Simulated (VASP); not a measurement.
# CoO (P6_3/mmc) in VASP: further runs

CoO is run at these levels: PBEsol; tasks: single point.

Everything below comes from runs of VASP 6.6.1. Logs are shortened: lines on timing, memory, paths and dates and some standing lists are left out, and cuts for length are marked.

### 1 The cell of the first run

The structure is hexagonal, space group P6_3/mmc (No. 194). The conventional cell has a = 2.813 Å, b = 2.813 Å, c = 4.850 Å, α = 90.00°, β = 90.00°, γ = 120.00°. Co (site symmetry -3m) has 6 O at 2.03 Å and 2 Co at 2.42 Å within 2.7 Å. Within 2.7 Å of O (site symmetry -6m2) lie 6 Co at 2.03 Å.

### 2 Single point, PBEsol

INCAR

```
SYSTEM = CoO
  ALGO = Normal
  EDIFF = 1E-7
  ENCUT = 520
  GGA = PS
  ISIF = 2
  ISMEAR = 0
  LASPH = .True.
  LCHARG = .False.
  LREAL = .False.
  LWAVE = .False.
  NBANDS = 23
  NELM = 100
  PREC = Accurate
  SIGMA = 0.1
```

KPOINTS

```
k-points
0
Gamma
  18 18 10
  0 0 0
```

POSCAR

```
CoO
1.0
    2.8133306830      0.0000000000      0.0000000000
   -1.4066653415      2.4364158407      0.0000000000
    0.0000000000      0.0000000000      4.8496257328
Co O
2 2
Direct
    0.0000000000      0.0000000000      0.0000000000
    0.0000000000      0.0000000000      0.5000000000
    0.3333333333      0.6666666667      0.2500000000
    0.6666666667      0.3333333333      0.7500000000
```

Potentials or basis: VASP PAW PBE potentials, release 64 (Co, O).

On the command line:

```console
$ cat potpaw_PBE.64/Co/POTCAR potpaw_PBE.64/O/POTCAR > POTCAR
$ mpirun -np 1 vasp_std > vasp.out
```

OUTCAR:

```text
SYSTEM = CoO
   EDIFF = 1E-7
   ENCUT = 520
   GGA = PS
   ISIF = 2
   ISMEAR = 0
   LASPH = .True.
   LREAL = .False.
   NELM = 100
   PREC = Accurate

 ion  position               nearest neighbor table
   1  0.000  0.000  0.000-   3 2.03   4 2.03   3 2.03   4 2.03   4 2.03   3 2.03   2 2.42   2 2.42

   2  0.000  0.000  0.500-   3 2.03   4 2.03   3 2.03   4 2.03   4 2.03   3 2.03   1 2.42   1 2.42

   3  0.333  0.667  0.250-   1 2.03   2 2.03   1 2.03   2 2.03   1 2.03   2 2.03
   4  0.667  0.333  0.750-   1 2.03   2 2.03   1 2.03   2 2.03   1 2.03   2 2.03

  LATTYP: Found a hexagonal cell.
 ALAT       =     2.8133306830
 C/A-ratio  =     1.7238022399

  Lattice vectors:

 A1 = (   2.8133306830,   0.0000000000,   0.0000000000)
 A2 = (  -1.4066653415,   2.4364158407,   0.0000000000)
 A3 = (   0.0000000000,   0.0000000000,   4.8496257328)

Analysis of symmetry for initial positions (statically):
=====================================================================
 Subroutine PRICEL returns:
 Original cell was already a primitive cell.

 Routine SETGRP: Setting up the symmetry group for a
 hexagonal supercell.

 Subroutine GETGRP returns: Found 24 space group operations
 (whereof 12 operations were pure point group operations)
 out of a pool of 24 trial point group operations.

The static configuration has the point symmetry D_3d.
 The point group associated with its full space group is D_6h.

Analysis of symmetry for dynamics (positions and initial velocities):
=====================================================================
 Subroutine PRICEL returns:
 Original cell was already a primitive cell.

 Routine SETGRP: Setting up the symmetry group for a
 hexagonal supercell.

 Subroutine GETGRP returns: Found 24 space group operations
 (whereof 12 operations were pure point group operations)
 out of a pool of 24 trial point group operations.

The dynamic configuration has the point symmetry D_3d.
 The point group associated with its full space group is D_6h.

 Subroutine INISYM returns: Found 24 space group operations
 (whereof 12 operations are pure point group operations),
 and found     1 'primitive' translations

----------------------------------------------------------------------------------------

                                     Primitive cell

  volume of cell :      33.2415

  direct lattice vectors                    reciprocal lattice vectors
     2.813330683  0.000000000  0.000000000     0.355450572  0.205219483  0.000000000
    -1.406665342  2.436415841  0.000000000     0.000000000  0.410438967  0.000000000
     0.000000000  0.000000000  4.849625733     0.000000000  0.000000000  0.206201479

  length of vectors
     2.813330683  2.813330683  4.849625733     0.410438967  0.410438967  0.206201479

  position of ions in fractional coordinates (direct lattice)
     0.000000000  0.000000000  0.000000000
     0.000000000  0.000000000  0.500000000
     0.333333333  0.666666667  0.250000000
     0.666666667  0.333333333  0.750000000

  ion indices of the primitive-cell ions
   primitive index   ion index
                 1           1
                 2           2
                 3           3
                 4           4

----------------------------------------------------------------------------------------

 KPOINTS: k-points

Automatic generation of k-mesh.
 Grid dimensions read from file:
 generate k-points for:   18   18   10

 Generating k-lattice:

  Cartesian coordinates                     Fractional coordinates (reciprocal lattice)
     0.019747254  0.011401082  0.000000000     0.055555556  0.000000000  0.000000000
     0.000000000  0.022802165  0.000000000     0.000000000  0.055555556  0.000000000
     0.000000000  0.000000000  0.020620148     0.000000000  0.000000000  0.100000000

  Length of vectors
     0.022802165  0.022802165  0.020620148

  Shift w.r.t. Gamma in fractional coordinates (k-lattice)
     0.000000000  0.000000000  0.000000000

 Subroutine IBZKPT returns following result:
 ===========================================

 Found    222 irreducible k-points:

 Following reciprocal coordinates:
            Coordinates               Weight
  0.000000  0.000000  0.000000      1.000000
  0.055556  0.000000  0.000000      6.000000
  0.111111  0.000000  0.000000      6.000000
  0.166667  0.000000  0.000000      6.000000
  0.222222  0.000000  0.000000      6.000000
  0.277778  0.000000  0.000000      6.000000
[... 16 lines left out ...]
  0.333333  0.111111  0.000000     12.000000
  0.388889  0.111111  0.000000     12.000000
 [... further k-points ...]
   k-points           NKPTS =    222   k-points in BZ     NKDIM =    222   number of bands    NBANDS=     23
   number of dos      NEDOS =    301   number of ions     NIONS =      4
   total plane-waves  NPLWV =  20736
   dimension x,y,z NGX =    24 NGY =   24 NGZ =   36
   dimension x,y,z NGXF=    48 NGYF=   48 NGZF=   72
   ions per type =               2   2
   NGX,Y,Z   is equivalent  to a cutoff of  14.18, 14.18, 12.34 a.u.
   NGXF,Y,Z  is equivalent  to a cutoff of  28.36, 28.36, 24.68 a.u.
 SYSTEM =  CoO
   PREC   = accura    normal or accurate (medium, high low for compatibility)
   ISTART =      0    job   : 0-new  1-cont  2-samecut
   ICHARG =      2    charge: 1-file 2-atom 10-const
   ISPIN  =      1    spin polarized calculation?
   LNONCOLLINEAR =      F non collinear calculations
   LSORBIT =      F    spin-orbit coupling
   LASPH  =      T    aspherical Exc in radial PAW
   ENCUT  =  520.0 eV  38.22 Ry    6.18 a.u.   5.23  5.23  9.02*2*pi/ulx,y,z
   NELM   =    100;   NELMIN=  2; NELMDL= -5     # of ELM steps
   EDIFF  = 0.1E-06   stopping-criterion for ELM
   LREAL  =      F    real-space projection
   EDIFFG = 0.1E-05   stopping-criterion for IOM
   NSW    =      0    number of steps for IOM
   IBRION =     -1    ionic relax: 0-MD 1-quasi-New 2-CG
   NFREE  =      0    steps in history (QN), initial steepest desc. (CG)
   ISIF   =      2    stress and relaxation
   ISYM   =      2    0-nonsym 1-usesym 2-fastsym
   POTIM  = 0.5000    time-step for ionic-motion
   TEBEG  =    0.0;   TEEND  =   0.0 temperature during run
   PSTRESS=    0.0 pullay stress
   NELECT =      30.0000    total number of electrons
   NUPDOWN=      -1.0000    fix difference up-down
   EMIN   =  10.00;   EMAX   =-10.00  energy-range for DOS
   EFERMI =   0.00;   METHOD = LEGACY
   ISMEAR =     0;   SIGMA  =   0.10  broadening in eV -4-tet -1-fermi 0-gaus
   EFERMI_NEDOS =   21; number of points for ismear=-14 and -15
   IALGO  =     38    algorithm
   IMIX   =      4    mixing-type and parameters
     AMIX     =   0.40;   BMIX     =  1.00
     AMIX_MAG =   1.60;   BMIX_MAG =  1.00
  volume/ion in A,a.u.               =       8.31        56.08
  Fermi-wavevector in a.u.,A,eV,Ry     =   1.582056  2.989652 34.054026  2.502900
  Thomas-Fermi vector in A             =   2.682037
   LORBIT       =      0    0 simple, 1 ext, 2 COOP (PROOUT), +10 PAW based schemes
   GGA     = PS    functional components
   LHFCALC =     F    Hartree Fock is set to
   AEXX    =    0.0000 exact exchange contribution
   IVDW    =     0    specifies the selected vdW correction
   LEPSILON=     F    determine dielectric tensor
   LRPA    =     F    only Hartree local field effects (RPA)
 non-spin polarized calculation
 Gauss-broadening in eV      SIGMA  =   0.10
  energy-cutoff  :      520.00
  volume of cell :       33.24
 maximum number of plane-waves:       920
 NGX is ok and might be reduce to    24
   NGX = 11   NGY = 11   NGZ = 19

 number of electron      29.9999986 magnetization

 Free energy of the ion-electron system (eV)
  ---------------------------------------------------
  ext. energy  EPLUGINS =         0.00000000
  ---------------------------------------------------
  free energy    TOTEN  =       -27.76236147 eV

  energy without entropy =      -27.72791673  energy(sigma->0) =      -27.74513910

 E-fermi :   9.9317     XC(G=0): -13.5459

 val. band max:        9.9294852608   @ k =   0.3333   0.0000   0.2000
 cond. band min:       9.9317730749   @ k =   0.2778   0.2222   0.4000
 fundamental gap:      0.0022878141
 Fermi energy:         9.9317363585

 k-point     1 :       0.0000    0.0000    0.0000
  band No.  band energies     occupation
      1     -11.9075      2.00000
      2     -10.4376      2.00000
      3       0.3406      2.00000
      4       3.5391      2.00000
      5       3.5391      2.00000
      6       5.5379      2.00000
[... 15 lines left out ...]
     22      25.6903      0.00000
     23      25.6903      0.00000

 k-point     2 :       0.0556    0.0000    0.0000
  band No.  band energies     occupation
      1     -11.8693      2.00000
      2     -10.4290      2.00000
      3       0.3997      2.00000
      4       3.4991      2.00000
      5       3.5432      2.00000
      6       5.4122      2.00000
[... 15 lines left out ...]
     22      25.3408      0.00000
     23      25.7863      0.00000

 k-point     3 :       0.1111    0.0000    0.0000
  band No.  band energies     occupation
      1     -11.7572      2.00000
      2     -10.4041      2.00000
      3       0.5730      2.00000
      4       3.3843      2.00000
      5       3.5525      2.00000
      6       4.9086      2.00000
[... 15 lines left out ...]
     22      24.4994      0.00000
     23      26.0583      0.00000

 k-point     4 :       0.1667    0.0000    0.0000
  band No.  band energies     occupation
      1     -11.5792      2.00000
      2     -10.3659      2.00000
      3       0.8493      2.00000
      4       3.2092      2.00000
      5       3.5583      2.00000
      6       4.0684      2.00000
[... 15 lines left out ...]
     22      23.4715      0.00000
     23      26.0746      0.00000

 k-point     5 :       0.2222    0.0000    0.0000
  band No.  band energies     occupation
      1     -11.3496      2.00000
      2     -10.3190      2.00000
      3       1.2081      2.00000
      4       2.9649      2.00000
      5       3.2333      2.00000
      6       3.5477      2.00000
[... 15 lines left out ...]
     22      22.4447      0.00000
     23      25.0925      0.00000

 k-point     6 :       0.2778    0.0000    0.0000
  band No.  band energies     occupation
      1     -11.0888      2.00000
      2     -10.2703      2.00000
      3       1.6182      2.00000
      4       2.3134      2.00000
      5       2.8474      2.00000
      6       3.5103      2.00000
[... 15 lines left out ...]
     22      21.5497      0.00000
     23      23.7587      0.00000

 k-point     7 :       0.3333    0.0000    0.0000
  band No.  band energies     occupation
      1     -10.8233      2.00000
      2     -10.2281      2.00000
      3       1.5958      2.00000
      4       2.0349      2.00000
      5       2.6557      2.00000
      6       3.4478      2.00000
[... 353 lines left out ...]
     22      22.3966      0.00000
     23      24.1045      0.00000

 k-point    21 :       0.2222    0.1111    0.0000
  band No.  band energies     occupation
      1     -11.0079      2.00000
      2     -10.2541      2.00000
      3       1.7491      2.00000
      4       2.2672      2.00000
      5       2.7647      2.00000
      6       3.5301      2.00000
[... 15 lines left out ...]
     22      21.6124      0.00000
     23      23.4642      0.00000

 k-point    22 :       0.2778    0.1111    0.0000
  band No.  band energies     occupation
      1     -10.7553      2.00000
      2     -10.2134      2.00000
      3       1.6405      2.00000
      4       2.1490      2.00000
      5       2.5590      2.00000
      6       3.4649      2.00000
[... 15 lines left out ...]
     22      21.0465      0.00000
     23      22.5982      0.00000

 k-point    23 :       0.3333    0.1111    0.0000
  band No.  band energies     occupation
      1     -10.5292      2.00000
      2     -10.1876      2.00000
      3       1.1328      2.00000
      4       2.3910      2.00000
      5       2.4970      2.00000
      6       3.4299      2.00000
[... 15 lines left out ...]
     22      21.2578      0.00000
     23      21.5551      0.00000

 k-point    24 :       0.3889    0.1111    0.0000
  band No.  band energies     occupation
      1     -10.3577      2.00000
      2     -10.1872      2.00000
      3       0.8027      2.00000
      4       2.2832      2.00000
      5       2.7289      2.00000
      6       3.3257      2.00000
[... 15 lines left out ...]
     22      20.7821      0.00000
     23      21.6983      0.00000

 [... further k-points ...]

------------------------ aborting loop because EDIFF is reached ----------------------------------------

  FORCE on cell =-STRESS in cart. coord.  units (eV):
  Direction    XX          YY          ZZ          XY          YZ          ZX
  --------------------------------------------------------------------------------------
  -------------------------------------------------------------------------------------
  Total       -0.0205028     -0.0205028     -0.0055683     -0.0000000     -0.0000000      0.0000000
  in kB       -0.9881950     -0.9881950     -0.2683798     -0.0000000     -0.0000000      0.0000000
  external PRESSURE =      -0.7482566 kB  Pullay stress =       0.0000000 kB

 VOLUME and BASIS-vectors are now :
 -----------------------------------------------------------------------------
  energy-cutoff  :      520.00
  volume of cell :       33.24
      direct lattice vectors                 reciprocal lattice vectors
     2.813330683  0.000000000  0.000000000     0.355450572  0.205219483  0.000000000
    -1.406665342  2.436415841  0.000000000     0.000000000  0.410438967  0.000000000
     0.000000000  0.000000000  4.849625733     0.000000000  0.000000000  0.206201479

 POSITION                                       TOTAL-FORCE (eV/Angst)
 -----------------------------------------------------------------------------------
      0.00000      0.00000      0.00000         0.000000      0.000000      0.000000
      0.00000      0.00000      2.42481         0.000000      0.000000      0.000000
     -0.00000      1.62428      1.21241        -0.000000      0.000000      0.000000
      1.40667      0.81214      3.63722         0.000000     -0.000000     -0.000000
 -----------------------------------------------------------------------------------
    total drift:                               -0.000000      0.000000      0.000000

  FREE ENERGIE OF THE ION-ELECTRON SYSTEM (eV)
  ---------------------------------------------------
  free  energy   TOTEN  =       -27.7623614698 eV

  energy  without entropy=      -27.7279167251  energy(sigma->0) =      -27.74513910
```

Wall time 2.1 min (1 thread of Intel Xeon Platinum 8259CL at 2.50GHz (Skylake/Cascade Lake), shared host); peak memory 0.26 GiB.

Results:

```yaml
Free_energy: -27.7624 eV
Pressure: -0.1 GPa
Band_gap_on_the_k_mesh: zero (band 15 reaches 10.38 eV, above the bottom of band 16 at 9.52 eV)
```

Caveat: the PAW data sets were made with another functional, which shifts forces and pressure a little; the run has no spin polarisation; semilocal functionals often make such compounds metallic where correlation or magnetic order opens a gap, which also shifts bond lengths. Spin polarisation is off, so any magnetic state and its effect on volume and gap are missing.

### 3 Single point, PBEsol

This run uses another cell than the first one, of 9.04 Å³/atom, 1.088 times its volume.

INCAR

```
SYSTEM = CoO
  PREC = Accurate
  ENCUT = 520
  EDIFF = 1E-6
  ISMEAR = 0
  SIGMA = 0.1
  LREAL = .FALSE.
  LASPH = .TRUE.
  NELM = 60
  ALGO = Normal
  ISIF = 2
  LWAVE = .FALSE.
  LCHARG = .FALSE.
  GGA = PS
  NBANDS = 23
```

KPOINTS

```
regular mesh
0
G
  18 18 10
  0 0 0
```

POSCAR

```
CoO
1.0
    2.8512137775      0.0000000000      0.0000000000
   -1.4256068887      2.4692235630      0.0000000000
    0.0000000000      0.0000000000      5.1351941222
Co O
2 2
Direct
    0.0000000000      0.0000000000      0.0000000000
    0.0000000000      0.0000000000      0.5000000000
    0.3333333333      0.6666666667      0.2500000000
    0.6666666667      0.3333333333      0.7500000000
```

Potentials or basis: VASP PAW PBE potentials, release 64 (Co, O).

On the command line:

```console
$ cat potpaw_PBE.64/Co/POTCAR potpaw_PBE.64/O/POTCAR > POTCAR
$ mpirun -np 1 vasp_std > vasp.out
```

Run time: 2.4 min. Hardware: 1 thread of Intel Xeon Platinum 8259CL at 2.50GHz (Skylake/Cascade Lake), shared host; peak memory 0.28 GiB.

The run converged. Its results:

```yaml
Free_energy: -27.5398 eV
Pressure: -19.3 GPa
Band_gap_on_the_k_mesh: zero (band 15 reaches 8.98 eV, above the bottom of band 16 at 8.18 eV)
```

Stress tensor (GPa, compression positive):
```
-16.14   0.00   0.00
  0.00 -16.14   0.00
  0.00   0.00 -25.65
```

Levels at points of the mesh, in eV from the Fermi level:
```tsv
k point	band 13	band 14	band 15	band 16	band 17	band 18
(0.00, 0.00, 0.00)	-1.40	-0.53	-0.53	0.05	1.29	1.29
(0.50, 0.00, 0.00)	-0.34	-0.16	-0.07	0.05	1.38	1.51
(0.00, 0.00, 0.50)	-1.11	-1.11	0.32	0.32	0.32	0.32
(0.50, 0.00, 0.50)	-0.26	-0.26	0.35	0.35	0.63	0.63
```

Caveat: the PAW data sets were made with another functional, which shifts forces and pressure a little; the run has no spin polarisation; semilocal functionals often make such compounds metallic where correlation or magnetic order opens a gap, which also shifts bond lengths.
